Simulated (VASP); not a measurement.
# Te2W (r_r2.a) in VASP: single point with PBEsol+D4

Aim: the single point of Te2W (r_r2.a) with PBEsol+D4.

Everything below comes from runs of VASP 6.6.1. Logs are shortened: lines on timing, memory, paths and dates and some standing lists are left out, and cuts for length are marked.

## 1. The cell of the first run

The cell holds a slab with vacuum, 3 atoms: a = 3.411 Å, b = 3.411 Å, c = 21.840 Å, α = 90.00°, β = 90.00°, γ = 120.00°.

## 2. Single point, PBEsol+D4

INCAR reads:

```
  ALGO = Normal
  DIPOL = 0.5 0.5 0.416
  EDIFF = 1E-6
  ENCUT = 400
  GGA = PS
  GGA_COMPAT = F
  IDIPOL = 3
  ISIF = 2
  ISMEAR = 0
  IVDW = 13
  LASPH = T
  LCHARG = F
  LDIPOL = T
  LREAL = F
  LWAVE = F
  NBANDS = 20
  NELM = 120
  NELMDL = -8
  PREC = Accurate
  SIGMA = 0.04
```

KPOINTS reads:

```
k-points
0
Gamma
  12 12 1
```

POSCAR reads:

```
Te2W
1.0
    3.4109883559      0.0000000000      0.0000000000
   -1.7054941779      2.9540025682      0.0000000000
    0.0000000000      0.0000000000     21.8400000000
Te W
2 1
Direct
    0.6666666667      0.3333333333      0.3314231052
    0.6666666667      0.3333333333      0.5000960686
    0.3333333333      0.6666666667      0.4157399274
```

Potentials or basis: VASP PAW PBE potentials, release 64 (Te, W_sv).

Started as:

```
$ cat potpaw_PBE.64/Te/POTCAR potpaw_PBE.64/W_sv/POTCAR > POTCAR
$ mpirun -np 1 vasp_std > vasp.out
```

OUTCAR:

```text
EDIFF = 1E-6
   ENCUT = 400
   GGA = PS
   ISIF = 2
   ISMEAR = 0
   IVDW = 13
   LASPH = T
   LREAL = F
   NELM = 120
   NELMDL = -8
   PREC = Accurate

 ion  position               nearest neighbor table
   1  0.667  0.333  0.331-   3 2.70   3 2.70   3 2.70   2 3.68
   2  0.667  0.333  0.500-   3 2.70   3 2.70   3 2.70   1 3.68
   3  0.333  0.667  0.416-   1 2.70   1 2.70   1 2.70   2 2.70   2 2.70   2 2.70

  LATTYP: Found a hexagonal cell.
 ALAT       =     3.4109883559
 C/A-ratio  =     6.4028362812

  Lattice vectors:

 A1 = (   3.4109883559,   0.0000000000,   0.0000000000)
 A2 = (  -1.7054941779,   2.9540025682,   0.0000000000)
 A3 = (   0.0000000000,   0.0000000000,  21.8400000000)

Analysis of symmetry for initial positions (statically):
=====================================================================
 Subroutine PRICEL returns:
 Original cell was already a primitive cell.

 Routine SETGRP: Setting up the symmetry group for a
 hexagonal supercell.

 Subroutine GETGRP returns: Found  6 space group operations
 (whereof  6 operations were pure point group operations)
 out of a pool of 24 trial point group operations.

The static configuration has the point symmetry C_3v.

Analysis of symmetry for dynamics (positions and initial velocities):
=====================================================================
 Subroutine PRICEL returns:
 Original cell was already a primitive cell.

 Routine SETGRP: Setting up the symmetry group for a
 hexagonal supercell.

 Subroutine GETGRP returns: Found  6 space group operations
 (whereof  6 operations were pure point group operations)
 out of a pool of 24 trial point group operations.

The dynamic configuration has the point symmetry C_3v.

 Subroutine INISYM returns: Found  6 space group operations
 (whereof  6 operations are pure point group operations),
 and found     1 'primitive' translations

----------------------------------------------------------------------------------------

                                     Primitive cell

  volume of cell :     220.0613

  direct lattice vectors                    reciprocal lattice vectors
     3.410988356  0.000000000  0.000000000     0.293170159  0.169261870  0.000000000
    -1.705494178  2.954002568  0.000000000     0.000000000  0.338523741  0.000000000
     0.000000000  0.000000000 21.840000000     0.000000000  0.000000000  0.045787546

  length of vectors
     3.410988356  3.410988356 21.840000000     0.338523741  0.338523741  0.045787546

  position of ions in fractional coordinates (direct lattice)
     0.666666667  0.333333333  0.331423105
     0.666666667  0.333333333  0.500096069
     0.333333333  0.666666667  0.415739927

  ion indices of the primitive-cell ions
   primitive index   ion index
                 1           1
                 2           2
                 3           3

----------------------------------------------------------------------------------------

 KPOINTS: k-points

Automatic generation of k-mesh.
 Grid dimensions read from file:
 generate k-points for:   12   12    1

 Generating k-lattice:

  Cartesian coordinates                     Fractional coordinates (reciprocal lattice)
     0.024430847  0.014105156  0.000000000     0.083333333  0.000000000  0.000000000
     0.000000000  0.028210312  0.000000000     0.000000000  0.083333333  0.000000000
     0.000000000  0.000000000  0.045787546     0.000000000  0.000000000  1.000000000

  Length of vectors
     0.028210312  0.028210312  0.045787546

  Shift w.r.t. Gamma in fractional coordinates (k-lattice)
     0.000000000  0.000000000  0.000000000

 Subroutine IBZKPT returns following result:
 ===========================================

 Found     19 irreducible k-points:

 Following reciprocal coordinates:
            Coordinates               Weight
  0.000000  0.000000  0.000000      1.000000
  0.083333 -0.000000  0.000000      6.000000
  0.166667  0.000000  0.000000      6.000000
  0.250000  0.000000  0.000000      6.000000
  0.333333  0.000000  0.000000      6.000000
  0.416667  0.000000  0.000000      6.000000
[... 11 lines left out ...]
  0.333333  0.250000  0.000000     12.000000
  0.333333  0.333333  0.000000      2.000000
   k-points           NKPTS =     19   k-points in BZ     NKDIM =     19   number of bands    NBANDS=     20
   number of dos      NEDOS =    301   number of ions     NIONS =      3
   total plane-waves  NPLWV =  82944
   dimension x,y,z NGX =    24 NGY =   24 NGZ =  144
   dimension x,y,z NGXF=    48 NGYF=   48 NGZF=  288
   ions per type =               2   1
   NGX,Y,Z   is equivalent  to a cutoff of  11.70, 11.70, 10.96 a.u.
   NGXF,Y,Z  is equivalent  to a cutoff of  23.39, 23.39, 21.92 a.u.
 SYSTEM =  unknown system
   PREC   = accura    normal or accurate (medium, high low for compatibility)
   ISTART =      0    job   : 0-new  1-cont  2-samecut
   ICHARG =      2    charge: 1-file 2-atom 10-const
   ISPIN  =      1    spin polarized calculation?
   LNONCOLLINEAR =      F non collinear calculations
   LSORBIT =      F    spin-orbit coupling
   LASPH  =      T    aspherical Exc in radial PAW
   ENCUT  =  400.0 eV  29.40 Ry    5.42 a.u.   5.56  5.56 35.62*2*pi/ulx,y,z
   NELM   =    120;   NELMIN=  2; NELMDL= -8     # of ELM steps
   EDIFF  = 0.1E-05   stopping-criterion for ELM
   LREAL  =      F    real-space projection
   EDIFFG = 0.1E-04   stopping-criterion for IOM
   NSW    =      0    number of steps for IOM
   IBRION =     -1    ionic relax: 0-MD 1-quasi-New 2-CG
   NFREE  =      0    steps in history (QN), initial steepest desc. (CG)
   ISIF   =      2    stress and relaxation
   ISYM   =      2    0-nonsym 1-usesym 2-fastsym
   POTIM  = 0.5000    time-step for ionic-motion
   TEBEG  =    0.0;   TEEND  =   0.0 temperature during run
   PSTRESS=    0.0 pullay stress
   NELECT =      26.0000    total number of electrons
   NUPDOWN=      -1.0000    fix difference up-down
   EMIN   =  10.00;   EMAX   =-10.00  energy-range for DOS
   EFERMI =   0.00;   METHOD = LEGACY
   ISMEAR =     0;   SIGMA  =   0.04  broadening in eV -4-tet -1-fermi 0-gaus
   EFERMI_NEDOS =   21; number of points for ismear=-14 and -15
   IALGO  =     38    algorithm
   IMIX   =      4    mixing-type and parameters
     AMIX     =   0.40;   BMIX     =  1.00
     AMIX_MAG =   1.60;   BMIX_MAG =  1.00
  volume/ion in A,a.u.               =      73.35       495.02
  Fermi-wavevector in a.u.,A,eV,Ry     =   0.803313  1.518041  8.779996  0.645311
  Thomas-Fermi vector in A             =   1.911156
   LORBIT       =      0    0 simple, 1 ext, 2 COOP (PROOUT), +10 PAW based schemes
   GGA     = PS    functional components
   LHFCALC =     F    Hartree Fock is set to
   AEXX    =    0.0000 exact exchange contribution
   IVDW    =    13    specifies the selected vdW correction
   LEPSILON=     F    determine dielectric tensor
   LRPA    =     F    only Hartree local field effects (RPA)
 non-spin polarized calculation
 Gauss-broadening in eV      SIGMA  =   0.04
  energy-cutoff  :      400.00
  volume of cell :      220.06
 maximum number of plane-waves:      4057
 NGX is ok and might be reduce to    24
   NGX = 11   NGY = 11   NGZ = 71

 dipolmoment           0.000000      0.000000      0.000107 electrons x Angstroem

 number of electron      26.0000003 magnetization

 dipolmoment           0.000000      0.000000     -0.000062 electrons x Angstroem

 Free energy of the ion-electron system (eV)
  ---------------------------------------------------
  ext. energy  EPLUGINS =         0.00000000
  ---------------------------------------------------
  free energy    TOTEN  =       -20.98878769 eV

  energy without entropy =      -20.98878769  energy(sigma->0) =      -20.98878769

 E-fermi :  -0.2335     XC(G=0):  -4.0303

 val. band max:       -0.4390588501   @ k =   0.3333   0.3333   0.0000
 cond. band min:       0.8314961199   @ k =   0.1667   0.1667   0.0000
 fundamental gap:      1.2705549700
 Fermi energy:        -0.2334625043

 k-point     1 :       0.0000    0.0000    0.0000
  band No.  band energies     occupation
      1     -74.1728      2.00000
      2     -38.4755      2.00000
      3     -38.3199      2.00000
      4     -38.3199      2.00000
      5     -13.9275      2.00000
      6     -12.7683      2.00000
[... 12 lines left out ...]
     19       3.8790      0.00000
     20       4.4912      0.00000

 k-point     2 :       0.0833   -0.0000    0.0000
  band No.  band energies     occupation
      1     -74.1724      2.00000
      2     -38.4733      2.00000
      3     -38.3304      2.00000
      4     -38.3224      2.00000
      5     -13.8110      2.00000
      6     -12.6893      2.00000
[... 12 lines left out ...]
     19       4.0118      0.00000
     20       4.6405      0.00000

 k-point     3 :       0.1667    0.0000    0.0000
  band No.  band energies     occupation
      1     -74.1713      2.00000
      2     -38.4675      2.00000
      3     -38.3592      2.00000
      4     -38.3292      2.00000
      5     -13.4703      2.00000
      6     -12.4587      2.00000
[... 12 lines left out ...]
     19       4.3898      0.00000
     20       4.9758      0.00000

 k-point     4 :       0.2500    0.0000    0.0000
  band No.  band energies     occupation
      1     -74.1698      2.00000
      2     -38.4595      2.00000
      3     -38.3983      2.00000
      4     -38.3385      2.00000
      5     -12.9354      2.00000
      6     -12.0994      2.00000
[... 314 lines left out ...]
 k-point    18 :       0.3333    0.2500    0.0000
  band No.  band energies     occupation
      1     -74.1663      2.00000
      2     -38.4486      2.00000
      3     -38.4406      2.00000
      4     -38.4019      2.00000
      5     -11.0488      2.00000
      6     -10.8894      2.00000
[... 12 lines left out ...]
     19       5.3992      0.00000
     20       6.5848      0.00000

 k-point    19 :       0.3333    0.3333    0.0000
  band No.  band energies     occupation
      1     -74.1661      2.00000
      2     -38.4395      2.00000
      3     -38.4363      2.00000
      4     -38.4208      2.00000
      5     -10.9042      2.00000
      6     -10.7967      2.00000
[... 12 lines left out ...]
     19       4.8331      0.00000
     20       6.6132      0.00000

------------------------ aborting loop because EDIFF is reached ----------------------------------------

 vacuum level on the upper side and lower side of the slab       (xc-potential included)        -0.010        -0.009

  DFT-D4 for vdW energy calculation

  Edisp (eV):   -0.71652

  FORCE on cell =-STRESS in cart. coord.  units (eV):
  Direction    XX          YY          ZZ          XY          YZ          ZX
  --------------------------------------------------------------------------------------
  -------------------------------------------------------------------------------------
  Total       1.31524     1.31524     0.13557     0.00000     0.00000     0.00000
  in kB       9.57570     9.57570     0.98701     0.00000     0.00000     0.00000
  external pressure =        6.71 kB  Pullay stress =        0.00 kB

 VOLUME and BASIS-vectors are now :
 -----------------------------------------------------------------------------
  energy-cutoff  :      400.00
  volume of cell :      220.06
      direct lattice vectors                 reciprocal lattice vectors
     3.410988356  0.000000000  0.000000000     0.293170159  0.169261870  0.000000000
    -1.705494178  2.954002568  0.000000000     0.000000000  0.338523741  0.000000000
     0.000000000  0.000000000 21.840000000     0.000000000  0.000000000  0.045787546

 POSITION                                       TOTAL-FORCE (eV/Angst)
 -----------------------------------------------------------------------------------
      1.70549      0.98467      7.23828         0.000000     -0.000000     -0.046162
      1.70549      0.98467     10.92210        -0.000000      0.000000      0.035659
     -0.00000      1.96934      9.07976        -0.000000      0.000000      0.010503
 -----------------------------------------------------------------------------------
    total drift:                                0.000000     -0.000000     -0.000511

  FREE ENERGIE OF THE ION-ELECTRON SYSTEM (eV)
  ---------------------------------------------------
  free  energy   TOTEN  =       -21.7053082251 eV

  energy  without entropy=      -21.7053082251  energy(sigma->0) =      -21.70530823

 vacuum level on the upper side and lower side of the slab         4.198         4.228
```

It took 68 s on 1 thread of Intel Xeon Platinum 8259CL at 2.50GHz (Skylake/Cascade Lake), shared host; peak memory 0.28 GiB.

What came out:

```yaml
Free_energy: -21.7053 eV
Largest_force: 0.046 eV/Å
Band_gap_on_the_k_mesh: 1.27 eV, indirect (least direct gap 1.51 eV)
Dispersion_energy_per_atom: -0.239 eV
```

Forces on the atoms (eV/Å):
```
Te   0.000  0.000 -0.046
Te   0.000  0.000  0.036
W    0.000  0.000  0.011
```

Caveat: the PAW data sets were made with another functional, which shifts forces and pressure a little; spin-orbit coupling is left out, which moves the levels of the heavy elements.
